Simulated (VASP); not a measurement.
# InSe in VASP: single point with PBEsol+D3(BJ)

Aim: the single point of InSe with PBEsol+D3(BJ).

All numbers are computed with VASP 6.6.1; they aren't measurements. Logs are shortened: lines on timing, memory, paths and dates and some standing lists are left out, and cuts for length are marked.

### 1 The cell of the first run

The cell holds a slab with vacuum, 4 atoms: a = 3.964 Å, b = 3.964 Å, c = 30.310 Å, α = 90.00°, β = 90.00°, γ = 120.00°.

### 2 Single point, PBEsol+D3(BJ)

Input file INCAR:

```
SYSTEM = InSe
ALGO = Normal
DIPOL = 0.5 0.5 0.342
EDIFF = 1E-6
ENCUT = 400
GGA = PS
GGA_COMPAT = .FALSE.
IDIPOL = 3
ISIF = 2
ISMEAR = 0
IVDW = 12
LASPH = .TRUE.
LCHARG = .FALSE.
LDIPOL = .TRUE.
LREAL = .FALSE.
LWAVE = .FALSE.
NBANDS = 27
NELM = 120
NELMDL = -8
PREC = Accurate
SIGMA = 0.04
```

Input file KPOINTS:

```
k-points
0
G
  12 12 1
  0 0 0
```

Input file POSCAR:

```
InSe
1.0
    3.9636347986      0.0000000000      0.0000000000
   -1.9818173993      3.4326084269      0.0000000000
    0.0000000000      0.0000000000     30.3100000000
Se In
2 2
Direct
    0.6666666667      0.3333333333      0.2535519725
    0.6666666667      0.3333333333      0.4295090679
    0.3333333333      0.6666666667      0.2961937402
    0.3333333333      0.6666666667      0.3870043487
```

Potentials or basis: VASP PAW PBE potentials, release 64 (Se, In_d).

Started as:

```bash
cat potpaw_PBE.64/Se/POTCAR potpaw_PBE.64/In_d/POTCAR > POTCAR
mpirun -np 1 vasp_std > vasp.out
```

OUTCAR:

```text
SYSTEM = InSe
   EDIFF = 1E-6
   ENCUT = 400
   GGA = PS
   ISIF = 2
   ISMEAR = 0
   IVDW = 12
   LASPH = .TRUE.
   LREAL = .FALSE.
   NELM = 120
   NELMDL = -8
   PREC = Accurate
 IVDW          = 12

 ion  position               nearest neighbor table
   1  0.667  0.333  0.254-   3 2.63   3 2.63   3 2.63
   2  0.667  0.333  0.430-   4 2.63   4 2.63   4 2.63
   3  0.333  0.667  0.296-   1 2.63   1 2.63   1 2.63   4 2.75
   4  0.333  0.667  0.387-   2 2.63   2 2.63   2 2.63   3 2.75

  LATTYP: Found a hexagonal cell.
 ALAT       =     3.9636347986
 C/A-ratio  =     7.6470213680

  Lattice vectors:

 A1 = (   3.9636347986,   0.0000000000,   0.0000000000)
 A2 = (  -1.9818173993,   3.4326084269,   0.0000000000)
 A3 = (   0.0000000000,   0.0000000000,  30.3100000000)

Analysis of symmetry for initial positions (statically):
=====================================================================
 Subroutine PRICEL returns:
 Original cell was already a primitive cell.

 Routine SETGRP: Setting up the symmetry group for a
 hexagonal supercell.

 Subroutine GETGRP returns: Found  6 space group operations
 (whereof  6 operations were pure point group operations)
 out of a pool of 24 trial point group operations.

The static configuration has the point symmetry C_3v.

Analysis of symmetry for dynamics (positions and initial velocities):
=====================================================================
 Subroutine PRICEL returns:
 Original cell was already a primitive cell.

 Routine SETGRP: Setting up the symmetry group for a
 hexagonal supercell.

 Subroutine GETGRP returns: Found  6 space group operations
 (whereof  6 operations were pure point group operations)
 out of a pool of 24 trial point group operations.

The dynamic configuration has the point symmetry C_3v.

 Subroutine INISYM returns: Found  6 space group operations
 (whereof  6 operations are pure point group operations),
 and found     1 'primitive' translations

----------------------------------------------------------------------------------------

                                     Primitive cell

  volume of cell :     412.3859

  direct lattice vectors                    reciprocal lattice vectors
     3.963634799  0.000000000  0.000000000     0.252293678  0.145661823  0.000000000
    -1.981817399  3.432608427  0.000000000     0.000000000  0.291323645  0.000000000
     0.000000000  0.000000000 30.310000000     0.000000000  0.000000000  0.032992412

  length of vectors
     3.963634799  3.963634799 30.310000000     0.291323645  0.291323645  0.032992412

  position of ions in fractional coordinates (direct lattice)
     0.666666667  0.333333333  0.253551972
     0.666666667  0.333333333  0.429509068
     0.333333333  0.666666667  0.296193740
     0.333333333  0.666666667  0.387004349

  ion indices of the primitive-cell ions
   primitive index   ion index
                 1           1
                 2           2
                 3           3
                 4           4

----------------------------------------------------------------------------------------

 KPOINTS: k-points

Automatic generation of k-mesh.
 Grid dimensions read from file:
 generate k-points for:   12   12    1

 Generating k-lattice:

  Cartesian coordinates                     Fractional coordinates (reciprocal lattice)
     0.021024473  0.012138485  0.000000000     0.083333333  0.000000000  0.000000000
     0.000000000  0.024276970  0.000000000     0.000000000  0.083333333  0.000000000
     0.000000000  0.000000000  0.032992412     0.000000000  0.000000000  1.000000000

  Length of vectors
     0.024276970  0.024276970  0.032992412

  Shift w.r.t. Gamma in fractional coordinates (k-lattice)
     0.000000000  0.000000000  0.000000000

 Subroutine IBZKPT returns following result:
 ===========================================

 Found     19 irreducible k-points:

 Following reciprocal coordinates:
            Coordinates               Weight
  0.000000  0.000000  0.000000      1.000000
  0.083333  0.000000  0.000000      6.000000
  0.166667  0.000000  0.000000      6.000000
  0.250000  0.000000  0.000000      6.000000
  0.333333  0.000000  0.000000      6.000000
  0.416667  0.000000  0.000000      6.000000
[... 11 lines left out ...]
  0.333333  0.250000  0.000000     12.000000
  0.333333  0.333333  0.000000      2.000000
   k-points           NKPTS =     19   k-points in BZ     NKDIM =     19   number of bands    NBANDS=     27
   number of dos      NEDOS =    301   number of ions     NIONS =      4
   total plane-waves  NPLWV = 156800
   dimension x,y,z NGX =    28 NGY =   28 NGZ =  200
   dimension x,y,z NGXF=    56 NGYF=   56 NGZF=  400
   ions per type =               2   2
   NGX,Y,Z   is equivalent  to a cutoff of  11.74, 11.74, 10.97 a.u.
   NGXF,Y,Z  is equivalent  to a cutoff of  23.49, 23.49, 21.94 a.u.
 SYSTEM =  InSe
   PREC   = accura    normal or accurate (medium, high low for compatibility)
   ISTART =      0    job   : 0-new  1-cont  2-samecut
   ICHARG =      2    charge: 1-file 2-atom 10-const
   ISPIN  =      1    spin polarized calculation?
   LNONCOLLINEAR =      F non collinear calculations
   LSORBIT =      F    spin-orbit coupling
   LASPH  =      T    aspherical Exc in radial PAW
   ENCUT  =  400.0 eV  29.40 Ry    5.42 a.u.   6.46  6.46 49.43*2*pi/ulx,y,z
   NELM   =    120;   NELMIN=  2; NELMDL= -8     # of ELM steps
   EDIFF  = 0.1E-05   stopping-criterion for ELM
   LREAL  =      F    real-space projection
[... 7 lines left out ...]
   TEBEG  =    0.0;   TEEND  =   0.0 temperature during run
   PSTRESS=    0.0 pullay stress
   NELECT =      38.0000    total number of electrons
   NUPDOWN=      -1.0000    fix difference up-down
   EMIN   =  10.00;   EMAX   =-10.00  energy-range for DOS
   EFERMI =   0.00;   METHOD = LEGACY
   ISMEAR =     0;   SIGMA  =   0.04  broadening in eV -4-tet -1-fermi 0-gaus
   EFERMI_NEDOS =   21; number of points for ismear=-14 and -15
   IALGO  =     38    algorithm
   IMIX   =      4    mixing-type and parameters
     AMIX     =   0.40;   BMIX     =  1.00
     AMIX_MAG =   1.60;   BMIX_MAG =  1.00
  volume/ion in A,a.u.               =     103.10       695.73
  Fermi-wavevector in a.u.,A,eV,Ry     =   0.739437  1.397334  7.439226  0.546768
  Thomas-Fermi vector in A             =   1.833600
   LORBIT       =      0    0 simple, 1 ext, 2 COOP (PROOUT), +10 PAW based schemes
   GGA     = PS    functional components
   LHFCALC =     F    Hartree Fock is set to
   AEXX    =    0.0000 exact exchange contribution
   IVDW    =    12    specifies the selected vdW correction
   LEPSILON=     F    determine dielectric tensor
   LRPA    =     F    only Hartree local field effects (RPA)
 non-spin polarized calculation
 Gauss-broadening in eV      SIGMA  =   0.04
  energy-cutoff  :      400.00
  volume of cell :      412.39
 maximum number of plane-waves:      7587
 NGX is ok and might be reduce to    28
   NGX = 13   NGY = 13   NGZ = 99

 number of electron      37.9999998 magnetization

 dipolmoment           0.000000      0.000000     -0.000691 electrons x Angstroem

 Free energy of the ion-electron system (eV)
  ---------------------------------------------------
  ext. energy  EPLUGINS =         0.00000000
  ---------------------------------------------------
  free energy    TOTEN  =       -15.55111435 eV

  energy without entropy =      -15.55111435  energy(sigma->0) =      -15.55111435

 E-fermi :  -3.2362     XC(G=0):  -2.8667

 val. band max:       -3.4284092684   @ k =   0.1667   0.0000   0.0000
 cond. band min:      -1.6612180136   @ k =   0.0000   0.0000   0.0000
 fundamental gap:      1.7671912548
 Fermi energy:        -3.2362287607

 k-point     1 :       0.0000    0.0000    0.0000
  band No.  band energies     occupation
      1     -17.3914      2.00000
      2     -17.1815      2.00000
      3     -17.1815      2.00000
      4     -17.0861      2.00000
      5     -17.0861      2.00000
      6     -17.0760      2.00000
[... 19 lines left out ...]
     26       2.7164      0.00000
     27       2.9072      0.00000

 k-point     2 :       0.0833    0.0000    0.0000
  band No.  band energies     occupation
      1     -17.3912      2.00000
      2     -17.2132      2.00000
      3     -17.1803      2.00000
      4     -17.1241      2.00000
      5     -17.0807      2.00000
      6     -17.0792      2.00000
[... 19 lines left out ...]
     26       2.7433      0.00000
     27       2.8050      0.00000

 k-point     3 :       0.1667    0.0000    0.0000
  band No.  band energies     occupation
      1     -17.3966      2.00000
      2     -17.2788      2.00000
      3     -17.2080      2.00000
      4     -17.1782      2.00000
      5     -17.0856      2.00000
      6     -17.0660      2.00000
[... 19 lines left out ...]
     26       2.6804      0.00000
     27       3.0509      0.00000

 k-point     4 :       0.2500    0.0000    0.0000
  band No.  band energies     occupation
      1     -17.4295      2.00000
      2     -17.3212      2.00000
      3     -17.2946      2.00000
      4     -17.1775      2.00000
      5     -17.0940      2.00000
      6     -17.0457      2.00000
[... 19 lines left out ...]
     26       2.9405      0.00000
     27       3.4646      0.00000
[... 366 lines left out ...]
      4     -17.1977      2.00000
      5     -17.0880      2.00000
      6     -17.0269      2.00000
[... 19 lines left out ...]
     26       4.1592      0.00000
     27       4.3107      0.00000

 k-point    18 :       0.3333    0.2500    0.0000
  band No.  band energies     occupation
      1     -17.5334      2.00000
      2     -17.4277      2.00000
      3     -17.3239      2.00000
      4     -17.2033      2.00000
      5     -17.0837      2.00000
      6     -17.0272      2.00000
[... 19 lines left out ...]
     26       4.4842      0.00000
     27       4.5113      0.00000

 k-point    19 :       0.3333    0.3333    0.0000
  band No.  band energies     occupation
      1     -17.5362      2.00000
      2     -17.4322      2.00000
      3     -17.3232      2.00000
      4     -17.2073      2.00000
      5     -17.0770      2.00000
      6     -17.0329      2.00000
[... 19 lines left out ...]
     26       4.3718      0.00000
     27       4.7082      0.00000

------------------------ aborting loop because EDIFF is reached ----------------------------------------

 vacuum level on the upper side and lower side of the slab       (xc-potential included)        -0.010        -0.001

 Edisp (eV)   -0.82982

 E8    (eV) :    -0.5836

  FORCE on cell =-STRESS in cart. coord.  units (eV):
  Direction    XX          YY          ZZ          XY          YZ          ZX
  --------------------------------------------------------------------------------------
  -------------------------------------------------------------------------------------
  Total      -0.14734    -0.14734     0.08639     0.00000    -0.00000     0.00000
  in kB      -0.57242    -0.57242     0.33564     0.00000    -0.00000     0.00000
  external pressure =       -0.27 kB  Pullay stress =        0.00 kB

 VOLUME and BASIS-vectors are now :
 -----------------------------------------------------------------------------
  energy-cutoff  :      400.00
  volume of cell :      412.39
      direct lattice vectors                 reciprocal lattice vectors
     3.963634799  0.000000000  0.000000000     0.252293678  0.145661823  0.000000000
    -1.981817399  3.432608427  0.000000000     0.000000000  0.291323645  0.000000000
     0.000000000  0.000000000 30.310000000     0.000000000  0.000000000  0.032992412

 POSITION                                       TOTAL-FORCE (eV/Angst)
 -----------------------------------------------------------------------------------
      1.98182      1.14420      7.68516         0.000000      0.000000     -0.025178
      1.98182      1.14420     13.01842         0.000000      0.000000      0.053998
     -0.00000      2.28841      8.97763         0.000000      0.000000      0.012764
     -0.00000      2.28841     11.73010        -0.000000     -0.000000     -0.041584
 -----------------------------------------------------------------------------------
    total drift:                                0.000000     -0.000000      0.001369

  FREE ENERGIE OF THE ION-ELECTRON SYSTEM (eV)
  ---------------------------------------------------
  free  energy   TOTEN  =       -16.3809381888 eV

  energy  without entropy=      -16.3809381888  energy(sigma->0) =      -16.38093819

 vacuum level on the upper side and lower side of the slab         2.591         2.601
```

Run time: 6.8 min. Hardware: 1 thread of Intel Xeon 8259CL, shared host; peak memory 0.48 GiB.

Results:

* Free energy: -16.3809 eV
* Largest force: 0.054 eV/Å
* Band gap on the k mesh: 1.77 eV (least direct gap 1.85 eV)
* Dispersion energy per atom: -0.207 eV

Forces on the atoms (eV/Å):
```
Se   0.000  0.000 -0.025
Se   0.000  0.000  0.054
In   0.000  0.000  0.013
In   0.000  0.000 -0.042
```

Caveat: the PAW data sets were made with another functional, which shifts forces and pressure a little; spin-orbit coupling is left out, which moves the levels of the heavy elements.
